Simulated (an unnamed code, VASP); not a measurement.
# Two plane-wave programs on InP

```xyz
2
Lattice="0.0000 2.9305 2.9305 2.9305 0.0000 2.9305 2.9305 2.9305 0.0000" Properties=species:S:1:pos:R:3 pbc="T T T"
In   -0.0120   -0.0077    0.0133
P     1.5097    1.4940    1.4161
```

Alike in both runs: task single point; functional PBE; k mesh 3 × 3 × 3; no spin polarisation.

```csv
,VASP,unnamed code
version,VASP 6.6.1,unnamed code
potentials or method,"VASP PAW PBE potentials, release 64 (In_d, P), cutoff 500 eV","plane waves, PAW"
occupations,"methfessel-paxton of order 1, width 0.1 eV",methfessel-paxton of order 1
valence electrons in the cell,18,18
```

```tsv
	VASP	unnamed code	unnamed code less VASP
rms of the force components (eV/Å)	0.514	0.519	+0.0050
```

Atom by atom the forces differ by 0.006 eV/Å (rms over components).

The k mesh is coarse, so the values compare programs but aren't converged.
